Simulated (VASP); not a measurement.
# Sn2F (P6/mmm) in VASP: a series of runs, part 2 of 2

VASP 6.6.1.

### Step 3. Single point, PBE

This run uses another cell than the first one, of 24.00 Å³/atom.

Contents of INCAR:

```
PREC = Accurate
ENCUT = 520
EDIFF = 1E-6
ISMEAR = 0
SIGMA = 0.1
LREAL = F
LASPH = T
NELM = 100
ALGO = Normal
ISIF = 2
LWAVE = F
LCHARG = T
GGA = PE
LELF = T
LVHAR = T
NBANDS = 24
```

Contents of KPOINTS:

```
regular mesh
0
Gamma
  6 6 4
```

Contents of POSCAR:

```
Sn2F
1.0
    4.2717483400      0.0000000000      0.0000000000
   -2.1358741700      3.6994425900      0.0000000000
    0.0000000000      0.0000000000      4.5555533300
Sn F
2 1
Direct
    0.6666666700      0.3333333300      0.5000000000
    0.3333333300      0.6666666700      0.5000000000
    0.0000000000      0.0000000000      0.0000000000
```

Potentials or basis: VASP PAW PBE potentials, release 64 (Sn_d, F).

Started as:

```console
$ cat potpaw_PBE.64/Sn_d/POTCAR potpaw_PBE.64/F/POTCAR > POTCAR
$ mpirun -np 1 vasp_std > vasp.out
```

Wall time 22 s (1 thread of Intel Xeon Platinum 8559C (Emerald Rapids), shared host); peak memory 0.19 GiB.

Results (log left out):

| Item | Value |
| --- | --- |
| Free energy | -9.2777 eV |
| Pressure | 16.4 GPa |
| Band gap on the k mesh | zero (an odd number of electrons rules out a gap without spin polarisation) |

Stress tensor (GPa, compression positive):
```
26.99  0.00  0.00
 0.00 26.99  0.00
 0.00  0.00 -4.85
```

Levels at points of the mesh, in eV from the Fermi level:
| k point | band 15 | band 16 | band 17 | band 18 | band 19 | band 20 |
| --- | --- | --- | --- | --- | --- | --- |
| (0.00, 0.00, 0.00) | -2.59 | -0.73 | -0.73 | -0.22 | 0.59 | 4.28 |
| (0.50, 0.00, 0.00) | -2.75 | -2.50 | -1.55 | 0.43 | 1.55 | 2.84 |
| (0.00, 0.00, 0.50) | -2.53 | -2.44 | -0.58 | -0.58 | 0.97 | 4.02 |
| (0.50, 0.00, 0.50) | -2.61 | -2.56 | -2.41 | 0.30 | 0.88 | 2.33 |

Caveat: the stress differs along the axes, from -5 to 27 GPa; spin-orbit coupling is left out, which moves the levels of the heavy elements.

### Step 4. Single point, PBE

This run uses another cell than the first one, of 22.25 Å³/atom.

Contents of INCAR:

```
SYSTEM = Sn2F
PREC     = Accurate       ! precision mode
ENCUT    = 520            ! plane-wave cutoff, eV
EDIFF    = 1E-6           ! SCF threshold, eV
ISMEAR   = 0              ! smearing method
SIGMA    = 0.1            ! smearing width, eV
LREAL    = .FALSE.        ! projectors in reciprocal space
LASPH    = .TRUE.         ! aspherical terms in the spheres
NELM     = 80             ! most SCF steps
ALGO     = Normal         ! electronic algorithm
ISIF     = 2              ! what is computed and relaxed
LWAVE    = .FALSE.        ! write WAVECAR
LCHARG   = .TRUE.         ! write CHGCAR
GGA      = PE             ! functional
LELF     = .TRUE.         ! ELF
LVHAR    = .TRUE.       
NBANDS   = 24             ! bands
```

Contents of KPOINTS:

```
Automatic mesh
0
G
  6 6 6
  0 0 0
```

Contents of POSCAR:

```
Sn2F
1.0
    4.9207971841      0.0000000000      0.0000000000
   -2.4603985920      4.2615353683      0.0000000000
    0.0000000000      0.0000000000      3.1825804426
Sn F
2 1
Direct
    0.6666666667      0.3333333333      0.5000000000
    0.3333333333      0.6666666667      0.5000000000
    0.0000000000      0.0000000000      0.0000000000
```

Started as:

```console
$ cat potpaw_PBE.64/Sn_d/POTCAR potpaw_PBE.64/F/POTCAR > POTCAR
$ mpirun -np 1 vasp_std > vasp.out
```

Run time: 28 s. Hardware: 1 thread of Intel Xeon Platinum 8559C (Emerald Rapids), shared host; peak memory 0.2 GiB.

The run converged. Its results:

* Free energy: -11.3237 eV
* Pressure: -0.1 GPa
* Band gap on the k mesh: zero (an odd number of electrons rules out a gap without spin polarisation)

Stress tensor (GPa, compression positive):
```
-0.14  0.00  0.00
 0.00 -0.14  0.00
 0.00  0.00  0.01
```

Levels at points of the mesh, in eV from the Fermi level:
| k point | band 13 | band 14 | band 15 | band 16 | band 17 | band 18 | band 19 | band 20 | band 21 | band 22 |
| --- | --- | --- | --- | --- | --- | --- | --- | --- | --- | --- |
| (0.00, 0.00, 0.00) | -3.48 | -2.75 | -2.75 | -1.71 | -1.46 | -1.46 | 4.16 | 4.16 | 5.21 | 8.21 |
| (0.50, 0.00, 0.00) | -7.10 | -3.72 | -1.89 | -1.66 | -0.57 | 0.64 | 5.87 | 6.19 | 6.24 | 7.79 |
| (0.00, 0.00, 0.50) | -3.53 | -2.30 | -2.30 | -2.20 | -0.30 | 0.49 | 0.49 | 1.08 | 4.81 | 4.81 |
| (0.50, 0.00, 0.50) | -4.94 | -3.65 | -2.37 | -2.35 | -1.16 | -0.74 | -0.47 | 3.53 | 6.43 | 7.43 |

Caveat: spin-orbit coupling is left out, which moves the levels of the heavy elements.

### Step 5. Relaxation of cell and atoms, PBE

This run uses another cell than the first one, of 24.00 Å³/atom.

Contents of INCAR:

```
PREC     = Accurate       # precision mode
ENCUT    = 600            # plane-wave cutoff, eV
EDIFF    = 1E-6           # SCF threshold, eV
ISMEAR   = 0              # smearing method
SIGMA    = 0.1            # smearing width, eV
LREAL    = F              # projectors in reciprocal space
LASPH    = T              # aspherical terms in the spheres
NELM     = 80             # most SCF steps
ALGO     = Normal         # electronic algorithm
ISIF     = 3              # what is computed and relaxed
LWAVE    = F              # write WAVECAR
LCHARG   = F              # write CHGCAR
GGA      = PE             # functional
IBRION   = 2              # ionic algorithm
NSW      = 90             # ionic steps
EDIFFG   = -0.04          # ionic threshold
```

Contents of KPOINTS:

```
regular mesh
0
Gamma
  6 6 4
```

Contents of POSCAR:

```
Sn2F
1.0
    4.2717483400      0.0000000000      0.0000000000
   -2.1358741700      3.6994425900      0.0000000000
    0.0000000000      0.0000000000      4.5555533300
Sn F
2 1
Direct
    0.6666666700      0.3333333300      0.5000000000
    0.3333333300      0.6666666700      0.5000000000
    0.0000000000      0.0000000000      0.0000000000
```

Started as:

```console
$ cat potpaw_PBE.64/Sn_d/POTCAR potpaw_PBE.64/F/POTCAR > POTCAR
$ mpirun -np 1 vasp_std > vasp.out
```

Run time: 5.5 min. Hardware: 1 thread of Intel Xeon Platinum 8559C (Emerald Rapids), shared host; peak memory 0.24 GiB.

The run converged. Its results:

* Free energy: -11.4317 eV
* Relaxed volume: 21.73 Å³/atom
* Relaxed cell: a = 5.081 Å, b = 5.081 Å, c = 2.915 Å, α = 90.00°, β = 90.00°, γ = 120.00°
* Space group after relaxing (to 0.1 Å): P6/mmm (No. 191)
* Pressure after relaxing: 0.1 GPa
* Band gap on the k mesh: zero (an odd number of electrons rules out a gap without spin polarisation)

Stress tensor (GPa, compression positive):
```
 0.20  0.00  0.00
 0.00  0.20  0.00
 0.00  0.00 -0.17
```

Final structure:
```cif
data_structure
_symmetry_space_group_name_H-M 'P 1'
_symmetry_Int_Tables_number 1
_cell_length_a 5.0810
_cell_length_b 5.0810
_cell_length_c 2.9152
_cell_angle_alpha 90.000
_cell_angle_beta 90.000
_cell_angle_gamma 120.000
_cell_volume 65.18
loop_
_atom_site_label
_atom_site_type_symbol
_atom_site_fract_x
_atom_site_fract_y
_atom_site_fract_z
_atom_site_occupancy
Sn1 Sn 0.66667 0.33333 0.50000 1
Sn2 Sn 0.33333 0.66667 0.50000 1
F1 F 0.00000 0.00000 0.00000 1
```

Levels at points of the mesh, in eV from the Fermi level:
| k point | band 15 | band 16 | band 17 | band 18 | band 19 | band 20 | band 21 |
| --- | --- | --- | --- | --- | --- | --- | --- |
| (0.00, 0.00, 0.00) | -2.99 | -2.23 | -2.23 | -1.44 | 3.41 | 3.41 | 7.37 |
| (0.50, 0.00, 0.00) | -2.10 | -1.42 | -0.96 | -0.27 | 4.35 | 4.92 | 8.25 |
| (0.00, 0.00, 0.50) | -2.32 | -2.32 | -0.38 | -0.24 | 0.64 | 0.64 | 4.89 |
| (0.50, 0.00, 0.50) | -2.54 | -2.37 | -2.05 | -1.26 | -0.19 | 3.54 | 5.89 |

Caveat: a cell axis changed by over 15 % at a fixed basis, so the end point is rough; spin-orbit coupling is left out, which moves the levels of the heavy elements.

### Step 6. Relaxation of cell and atoms, PBE

Contents of INCAR:

```
PREC = Accurate ; ENCUT = 600
EDIFF = 1E-6 ; ISMEAR = 0
SIGMA = 0.1 ; LREAL = False
LASPH = True ; NELM = 80
ALGO = Normal ; ISIF = 3
LWAVE = False ; LCHARG = False
GGA = PE ; IBRION = 2
NSW = 90 ; EDIFFG = -0.04
```

Contents of KPOINTS:

```
regular mesh
0
Gamma
  6 6 6
```

Contents of POSCAR:

```
Sn2F
1.0
    5.1128330138      0.0000000000      0.0000000000
   -2.5564165069      4.4278432753      0.0000000000
    0.0000000000      0.0000000000      2.9037148099
Sn F
2 1
Direct
    0.6666666667      0.3333333333      0.5000000000
    0.3333333333      0.6666666667      0.5000000000
    0.0000000000      0.0000000000      0.0000000000
```

Potentials or basis: VASP PAW PBE potentials, release 64 (Sn_d, F).

Started as:

```console
$ cat potpaw_PBE.64/Sn_d/POTCAR potpaw_PBE.64/F/POTCAR > POTCAR
$ mpirun -np 1 vasp_std > vasp.out
```

It took 1.7 min on 1 thread of Intel Xeon Platinum 8559C (Emerald Rapids), shared host; peak memory 0.22 GiB.

The run converged. Its results:

```yaml
Free_energy: -11.3245 eV
Relaxed_volume: 22.18 Å³/atom
Relaxed_cell: a = 4.910 Å, b = 4.910 Å, c = 3.187 Å, α = 90.00°, β = 90.00°, γ = 120.00°
Space_group_after_relaxing_to_0.1_Å: P6/mmm (No. 191)
Energy_gained_by_relaxing: 63.0 meV/atom
Ionic_steps: 5
Pressure_after_relaxing: 0.1 GPa
Band_gap_on_the_k_mesh: zero (an odd number of electrons rules out a gap without spin polarisation)
```

Stress tensor (GPa, compression positive):
```
0.14 0.00 0.00
0.00 0.14 0.00
0.00 0.00 0.05
```

Step by step:
```
step  energy change (eV)  largest force (eV/Å)  pressure (GPa)  volume (Å³)
   1              0.0000                0.0000            0.76        65.74
   2             -0.1566                0.0000           -0.29        66.60
   3             -0.1855                0.0000           -0.47        66.93
   4             -0.1886                0.0000           -0.35        67.07
   5             -0.1890                0.0000            0.11        66.53
```

Final structure:
```
Sn F
1.0
     4.90967    0.00000    0.00000
    -2.45483    4.25190    0.00000
     0.00000    0.00000    3.18690
Sn F
2 1
Direct
  0.66667 0.33333 0.50000
  0.33333 0.66667 0.50000
  0.00000 0.00000 0.00000
```

Levels at points of the mesh, in eV from the Fermi level:
```
           k point  band 15  band 16  band 17  band 18  band 19  band 20
(0.00, 0.00, 0.00)    -2.77    -1.73    -1.45    -1.45     4.18     4.18
(0.50, 0.00, 0.00)    -1.90    -1.68    -0.57     0.66     5.93     6.14
(0.00, 0.00, 0.50)    -2.32    -2.21    -0.27     0.48     0.48     1.11
(0.50, 0.00, 0.50)    -2.38    -2.37    -1.15    -0.73    -0.49     3.55
```

Caveat: the k points lie up to 0.33 Å⁻¹ apart in the final cell, too coarse for converged energies and pressures of a metal; spin-orbit coupling is left out, which moves the levels of the heavy elements.

### Step 7. The runs side by side

| task | cell | k mesh | cutoff (eV) | gap on the mesh (eV) | pressure (GPa) | relaxed volume (Å³/atom) |
| --- | --- | --- | --- | --- | --- | --- |
| single point | a = 5.113, b = 5.113, c = 2.904 Å, angles 90.0, 90.0, 120.0°, 3 atoms | 6 × 6 × 4 | 520 | none | 0.0 | - |
| single point | a = 4.272, b = 4.272, c = 4.556 Å, angles 90.0, 90.0, 120.0°, 3 atoms | 6 × 6 × 4 | 520 | none | 16.4 | - |
| single point | a = 4.921, b = 4.921, c = 3.183 Å, angles 90.0, 90.0, 120.0°, 3 atoms | 6 × 6 × 6 | 520 | none | -0.1 | - |
| relaxation of cell and atoms | relaxed from a = 4.272, b = 4.272, c = 4.556 Å, angles 90.0, 90.0, 120.0°, 3 atoms | 6 × 6 × 4 | 600 | none | 0.1 | 21.73 |
| relaxation of cell and atoms | relaxed from a = 5.113, b = 5.113, c = 2.904 Å, angles 90.0, 90.0, 120.0°, 3 atoms | 6 × 6 × 6 | 600 | none | 0.1 | 22.18 |

Alike in all rows: level PBE; potentials or basis VASP PAW PBE potentials, release 64 (Sn_d, F); no spin polarisation; smearing gaussian 0.1 eV.

Caveats: some runs use coarse meshes; spin-orbit coupling is left out, which moves the levels of the heavy elements; the stress differs along the axes, from -5 to 27 GPa (at least some runs); a cell axis changed by over 15 % at a fixed basis, so the end point is rough (at least some runs).

Total energies depend on the potentials used, so only differences within one code and one set of settings carry meaning.
